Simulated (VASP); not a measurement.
# Pt (I4/mmm) in VASP: single point with LDA

Aim: the single point of Pt with LDA.

Everything below comes from runs of VASP 6.6.1. Logs are shortened: lines on timing, memory, paths and dates and some standing lists are left out, and cuts for length are marked.

## 1. The cell of the first run

It takes space group I4/mmm (No. 139, tetragonal). The conventional cell has a = 3.073 Å, b = 3.073 Å, c = 3.216 Å, α = 90.00°, β = 90.00°, γ = 90.00°. Within 3.6 Å of Pt (site symmetry 4/mmm) lie 14 Pt at 2.70 to 3.22 Å.

## 2. Single point, LDA (strain -0.030 along x and y, +0.015 along z)

The input, INCAR:

```
SYSTEM = Pt
ALGO = Normal
EDIFF = 1E-6
ENCUT = 520
GGA = CA
ISIF = 2
ISMEAR = 0
LASPH = .TRUE.
LCHARG = .TRUE.
LELF = .TRUE.
LREAL = .FALSE.
LVHAR = .TRUE.
LWAVE = .FALSE.
NBANDS = 11
NELM = 100
PREC = Accurate
SIGMA = 0.15
```

The input, KPOINTS:

```
k-points
0
G
  22 22 22
  0 0 0
```

The input, POSCAR:

```
Pt
1.0
   -1.5366934000      1.5366934000      1.6079833000
    1.5366934000     -1.5366934000      1.6079833000
    1.5366934000      1.5366934000     -1.6079833000
Pt
1
Direct
    0.0000000000      0.0000000000      0.0000000000
```

Potentials or basis: VASP PAW LDA potentials, release 64 (Pt).

Command:

```console
> cat potpaw_LDA.64/Pt/POTCAR > POTCAR
> mpirun -np 1 vasp_std > vasp.out
```

OUTCAR:

```text
SYSTEM = Pt
   EDIFF = 1E-6
   ENCUT = 520
   GGA = CA
   ISIF = 2
   ISMEAR = 0
   LASPH = .TRUE.
   LREAL = .FALSE.
   NELM = 100
   PREC = Accurate

 ion  position               nearest neighbor table
   1  0.000  0.000  0.000-

  LATTYP: Found a body centered tetragonal cell.
 ALAT       =     3.0733868000
 C/A-ratio  =     1.0463917526

  Lattice vectors:

 A1 = (  -1.5366934000,   1.5366934000,   1.6079833000)
 A2 = (   1.5366934000,  -1.5366934000,   1.6079833000)
 A3 = (   1.5366934000,   1.5366934000,  -1.6079833000)

Analysis of symmetry for initial positions (statically):
=====================================================================
 Subroutine PRICEL returns:
 Original cell was already a primitive cell.

 Routine SETGRP: Setting up the symmetry group for a
 body centered tetragonal supercell.

 Subroutine GETGRP returns: Found 16 space group operations
 (whereof 16 operations were pure point group operations)
 out of a pool of 16 trial point group operations.

The static configuration has the point symmetry D_4h.

Analysis of symmetry for dynamics (positions and initial velocities):
=====================================================================
 Subroutine PRICEL returns:
 Original cell was already a primitive cell.

 Routine SETGRP: Setting up the symmetry group for a
 body centered tetragonal supercell.

 Subroutine GETGRP returns: Found 16 space group operations
 (whereof 16 operations were pure point group operations)
 out of a pool of 16 trial point group operations.

The dynamic configuration has the point symmetry D_4h.

 Subroutine INISYM returns: Found 16 space group operations
 (whereof 16 operations are pure point group operations),
 and found     1 'primitive' translations

----------------------------------------------------------------------------------------

                                     Primitive cell

  volume of cell :      15.1885

  direct lattice vectors                    reciprocal lattice vectors
    -1.536693400  1.536693400  1.607983300     0.000000000  0.325373949  0.310948503
     1.536693400 -1.536693400  1.607983300     0.325373949  0.000000000  0.310948503
     1.536693400  1.536693400 -1.607983300     0.325373949  0.325373949  0.000000000

  length of vectors
     2.703417005  2.703417005  2.703417005     0.450063527  0.450063527  0.460148252

  position of ions in fractional coordinates (direct lattice)
     0.000000000  0.000000000  0.000000000

  ion indices of the primitive-cell ions
   primitive index   ion index
                 1           1

----------------------------------------------------------------------------------------

 KPOINTS: k-points

Automatic generation of k-mesh.
 Grid dimensions read from file:
 generate k-points for:   22   22   22

 Generating k-lattice:

  Cartesian coordinates                     Fractional coordinates (reciprocal lattice)
     0.000000000  0.014789725  0.014134023     0.045454545  0.000000000  0.000000000
     0.014789725  0.000000000  0.014134023     0.000000000  0.045454545  0.000000000
     0.014789725  0.014789725  0.000000000     0.000000000  0.000000000  0.045454545

  Length of vectors
     0.020457433  0.020457433  0.020915830

  Shift w.r.t. Gamma in fractional coordinates (k-lattice)
     0.000000000  0.000000000  0.000000000

 Subroutine IBZKPT returns following result:
 ===========================================

 Found    834 irreducible k-points:

 Following reciprocal coordinates:
            Coordinates               Weight
  0.000000  0.000000  0.000000      1.000000
  0.045455  0.000000 -0.000000      8.000000
  0.090909  0.000000 -0.000000      8.000000
  0.136364  0.000000  0.000000      8.000000
  0.181818  0.000000  0.000000      8.000000
  0.227273  0.000000 -0.000000      8.000000
[... 16 lines left out ...]
  0.500000  0.045455 -0.000000     16.000000
 -0.454545  0.045455  0.000000     16.000000
 [... further k-points ...]
   k-points           NKPTS =    834   k-points in BZ     NKDIM =    834   number of bands    NBANDS=     11
   number of dos      NEDOS =    301   number of ions     NIONS =      1
   total plane-waves  NPLWV =   8000
   dimension x,y,z NGX =    20 NGY =   20 NGZ =   20
   dimension x,y,z NGXF=    40 NGYF=   40 NGZF=   40
   ions per type =               1
   NGX,Y,Z   is equivalent  to a cutoff of  12.30, 12.30, 12.30 a.u.
   NGXF,Y,Z  is equivalent  to a cutoff of  24.60, 24.60, 24.60 a.u.
 SYSTEM =  Pt
   PREC   = accura    normal or accurate (medium, high low for compatibility)
   ISTART =      0    job   : 0-new  1-cont  2-samecut
   ICHARG =      2    charge: 1-file 2-atom 10-const
   ISPIN  =      1    spin polarized calculation?
   LNONCOLLINEAR =      F non collinear calculations
   LSORBIT =      F    spin-orbit coupling
   LASPH  =      T    aspherical Exc in radial PAW
   ENCUT  =  520.0 eV  38.22 Ry    6.18 a.u.   5.03  5.03  5.03*2*pi/ulx,y,z
   NELM   =    100;   NELMIN=  2; NELMDL= -5     # of ELM steps
   EDIFF  = 0.1E-05   stopping-criterion for ELM
   LREAL  =      F    real-space projection
   EDIFFG = 0.1E-04   stopping-criterion for IOM
   NSW    =      0    number of steps for IOM
   IBRION =     -1    ionic relax: 0-MD 1-quasi-New 2-CG
   NFREE  =      0    steps in history (QN), initial steepest desc. (CG)
   ISIF   =      2    stress and relaxation
   ISYM   =      2    0-nonsym 1-usesym 2-fastsym
   POTIM  = 0.5000    time-step for ionic-motion
   TEBEG  =    0.0;   TEEND  =   0.0 temperature during run
   PSTRESS=    0.0 pullay stress
   NELECT =      10.0000    total number of electrons
   NUPDOWN=      -1.0000    fix difference up-down
   EMIN   =  10.00;   EMAX   =-10.00  energy-range for DOS
   EFERMI =   0.00;   METHOD = LEGACY
   ISMEAR =     0;   SIGMA  =   0.15  broadening in eV -4-tet -1-fermi 0-gaus
   EFERMI_NEDOS =   21; number of points for ismear=-14 and -15
   IALGO  =     38    algorithm
   IMIX   =      4    mixing-type and parameters
     AMIX     =   0.40;   BMIX     =  1.00
     AMIX_MAG =   1.60;   BMIX_MAG =  1.00
  volume/ion in A,a.u.               =      15.19       102.50
  Fermi-wavevector in a.u.,A,eV,Ry     =   1.424195  2.691339 27.597130  2.028332
  Thomas-Fermi vector in A             =   2.544712
   LORBIT       =      0    0 simple, 1 ext, 2 COOP (PROOUT), +10 PAW based schemes
   GGA     = CA    functional components
   LHFCALC =     F    Hartree Fock is set to
   AEXX    =    0.0000 exact exchange contribution
   IVDW    =     0    specifies the selected vdW correction
   LEPSILON=     F    determine dielectric tensor
   LRPA    =     F    only Hartree local field effects (RPA)
 non-spin polarized calculation
 Gauss-broadening in eV      SIGMA  =   0.15
  energy-cutoff  :      520.00
  volume of cell :       15.19
 maximum number of plane-waves:       422
   NGX = 11   NGY = 11   NGZ = 11

 number of electron      10.0000000 magnetization

 Free energy of the ion-electron system (eV)
  ---------------------------------------------------
  ext. energy  EPLUGINS =         0.00000000
  ---------------------------------------------------
  free energy    TOTEN  =        -7.39685729 eV

  energy without entropy =       -7.38477963  energy(sigma->0) =       -7.39081846

 E-fermi :  10.7658     XC(G=0): -13.6414

 val. band max:       10.7627504239   @ k =  -0.0909   0.3636   0.0909
 cond. band min:      10.7665158768   @ k =  -0.1818   0.4091   0.1364
 fundamental gap:      0.0037654529
 Fermi energy:        10.7658333187

 k-point     1 :       0.0000    0.0000    0.0000
  band No.  band energies     occupation
      1       0.8446      2.00000
      2       6.9366      2.00000
      3       6.9366      2.00000
      4       7.3335      2.00000
      5       9.4586      2.00000
      6       9.9675      2.00000
      7      27.2784      0.00000
      8      28.1348      0.00000
      9      28.1348      0.00000
     10      37.5693      0.00000
     11      38.0650      0.00000

 k-point     2 :       0.0455    0.0000   -0.0000
  band No.  band energies     occupation
      1       0.9312      2.00000
      2       6.9388      2.00000
      3       6.9525      2.00000
      4       7.3540      2.00000
      5       9.4269      2.00000
      6       9.9507      2.00000
      7      27.3680      0.00000
      8      28.1806      0.00000
      9      28.2638      0.00000
     10      36.2048      0.00000
     11      37.6686      0.00000

 k-point     3 :       0.0909    0.0000   -0.0000
  band No.  band energies     occupation
      1       1.1863      2.00000
      2       6.9356      2.00000
      3       6.9418      2.00000
      4       7.4821      2.00000
      5       9.3379      2.00000
      6       9.9143      2.00000
      7      27.5884      0.00000
      8      28.2554      0.00000
      9      28.6447      0.00000
     10      34.8015      0.00000
     11      36.1025      0.00000

 k-point     4 :       0.1364    0.0000    0.0000
  band No.  band energies     occupation
      1       1.5931      2.00000
      2       6.8265      2.00000
      3       6.9390      2.00000
      4       7.7819      2.00000
      5       9.2209      2.00000
      6       9.8818      2.00000
      7      27.7878      0.00000
      8      28.1365      0.00000
      9      29.2606      0.00000
     10      33.8205      0.00000
     11      34.6666      0.00000
[... 239 lines left out ...]
 k-point    22 :       0.4545    0.0455    0.0000
  band No.  band energies     occupation
      1       3.8498      2.00000
      2       5.7135      2.00000
      3       9.2803      2.00000
      4       9.7647      2.00000
      5      10.6892      1.52996
      6      12.2173      0.00000
      7      17.4007      0.00000
      8      24.2743      0.00000
      9      27.1128      0.00000
     10      34.4446      0.00000
     11      36.4632      0.00000

 k-point    23 :       0.5000    0.0455   -0.0000
  band No.  band energies     occupation
      1       3.8492      2.00000
      2       5.7119      2.00000
      3       9.2177      2.00000
      4       9.8742      2.00000
      5      10.6723      1.62234
      6      12.2141      0.00000
      7      17.3735      0.00000
      8      24.2671      0.00000
      9      27.1211      0.00000
     10      34.3794      0.00000
     11      36.5156      0.00000

 k-point    24 :      -0.4545    0.0455    0.0000
  band No.  band energies     occupation
      1       3.8619      2.00000
      2       5.7605      2.00000
      3       9.0416      2.00000
      4       9.7702      2.00000
      5      10.3091      1.99998
      6      11.8271      0.00000
      7      18.3304      0.00000
      8      24.4742      0.00000
      9      27.6084      0.00000
     10      34.5266      0.00000
     11      36.0478      0.00000

 [... further k-points ...]

------------------------ aborting loop because EDIFF is reached ----------------------------------------

  FORCE on cell =-STRESS in cart. coord.  units (eV):
  Direction    XX          YY          ZZ          XY          YZ          ZX
  --------------------------------------------------------------------------------------
  -------------------------------------------------------------------------------------
  Total       -0.5620000     -0.5620000     -0.1398645      0.0000000      0.0000000      0.0000000
  in kB      -59.2831032    -59.2831032    -14.7537377      0.0000000      0.0000000      0.0000000
  external PRESSURE =     -44.4399813 kB  Pullay stress =       0.0000000 kB

 VOLUME and BASIS-vectors are now :
 -----------------------------------------------------------------------------
  energy-cutoff  :      520.00
  volume of cell :       15.19
      direct lattice vectors                 reciprocal lattice vectors
    -1.536693400  1.536693400  1.607983300     0.000000000  0.325373949  0.310948503
     1.536693400 -1.536693400  1.607983300     0.325373949  0.000000000  0.310948503
     1.536693400  1.536693400 -1.607983300     0.325373949  0.325373949  0.000000000

 POSITION                                       TOTAL-FORCE (eV/Angst)
 -----------------------------------------------------------------------------------
      0.00000      0.00000      0.00000        -0.000000      0.000000     -0.000000
 -----------------------------------------------------------------------------------
    total drift:                                0.000000     -0.000000     -0.000000

  FREE ENERGIE OF THE ION-ELECTRON SYSTEM (eV)
  ---------------------------------------------------
  free  energy   TOTEN  =        -7.3968572866 eV

  energy  without entropy=       -7.3847796316  energy(sigma->0) =       -7.39081846
```

Wall time 67 s (1 thread of AMD EPYC 7R13 (Zen 3), shared host); peak memory 0.21 GiB.

What came out:

- Free energy: -7.3969 eV
- Pressure: -4.4 GPa
- Band gap on the k mesh: zero (bands 5 and 6 overlap by 2.31 eV)

Stress tensor (GPa, compression positive):
```
-5.93  0.00  0.00
 0.00 -5.93  0.00
 0.00  0.00 -1.48
```

Levels at points of the mesh, in eV from the Fermi level:
```
           k point  band 3  band 4  band 5  band 6  band 7  band 8
(0.00, 0.00, 0.00)   -3.83   -3.43   -1.31   -0.80   16.51   17.37
(0.50, 0.00, 0.00)   -1.49   -0.65    0.05    1.10    6.51   13.43
(0.50, 0.50, 0.00)   -0.88   -0.52    0.36    1.20    6.92   12.94
(0.50, 0.50, 0.50)    0.49    0.63    0.63    6.83    8.20    8.20
```

Caveat: the cell differs from its parent crystal (strain -0.030 along x and y, +0.015 along z); the cell stands under tension; spin-orbit coupling is left out, which moves the levels of the heavy elements.
